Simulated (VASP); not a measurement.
Wanted: the native input for a VASP 6.6.1 run.

```yaml
Task: single point
Functional: r2SCAN
Potentials_or_basis: VASP PAW PBE potentials, release 64 (N, As, B)
Cutoff: 660 eV
k_mesh: 8 × 8 × 8
Occupations: fermi-dirac, width 0.02 eV
Spin: no spin polarisation
Dipole_correction: no
Further_INCAR_settings: ALGO = Normal; EDIFF = 1e-06; NBANDS = 16
```

B2AsN:

```
N As B
1.0
     1.49471    0.86297    4.90123
    -1.49471    0.86297    4.90123
     0.00000   -1.72594    4.90123
N As B
1 1 2
Direct
  0.00403 0.00403 0.00403
  0.49937 0.49937 0.49937
  0.63716 0.63716 0.63716
  0.10944 0.10944 0.10944
```

These files were run (other wordings do the same):

POSCAR

```
B2AsN
1.0
    1.4947094921      0.8629709276      4.9012280283
   -1.4947094921      0.8629709276      4.9012280283
    0.0000000000     -1.7259418553      4.9012280283
N As B
1 1 2
Direct
    0.0040305252      0.0040305252      0.0040305252
    0.4993684674      0.4993684674      0.4993684674
    0.6371597768      0.6371597768      0.6371597768
    0.1094412307      0.1094412307      0.1094412307
```

INCAR.step1

```
PREC = Accurate
ENCUT = 660
ISMEAR = -1
SIGMA = 0.02
LREAL = F
LASPH = T
NELM = 120
NBANDS = 16
GGA = PE
ALGO = Normal
EDIFF = 1E-5
LWAVE = T
LCHARG = F
GGA_COMPAT = F
```

INCAR.step2

```
PREC = Accurate
ENCUT = 660
EDIFF = 1E-6
ISMEAR = -1
SIGMA = 0.02
LREAL = F
LASPH = T
NELM = 120
ALGO = Normal
ISIF = 2
LWAVE = F
LCHARG = T
METAGGA = R2SCAN
LMIXTAU = T
LELF = T
LVHAR = T
NBANDS = 16
ISTART = 1
GGA_COMPAT = F
```

KPOINTS

```
regular mesh
0
Gamma
  8 8 8
```

Potentials or basis: VASP PAW PBE potentials, release 64 (N, As, B).

Launch:

```sh
$ cat potpaw_PBE.64/N/POTCAR potpaw_PBE.64/As/POTCAR potpaw_PBE.64/B/POTCAR > POTCAR
$ cp INCAR.step1 INCAR
$ mpirun -np 1 vasp_std > vasp.out
$ cp INCAR.step2 INCAR
$ mpirun -np 1 vasp_std > vasp.out
```

Results of the run:

- Pressure: 7.6 GPa
- Largest force: 0.253 eV/Å
- Band gap on the k mesh: zero (bands 8 and 9 overlap by 0.04 eV)

Caveat: the cell stands under pressure; semilocal functionals underestimate gaps, and a narrow one can read as zero; the PAW data sets were made with another functional, which shifts forces and pressure a little.

Wall time 9.6 min on 1 thread of Intel Xeon 8481C, with other jobs on the host, peak memory 0.4 GiB.
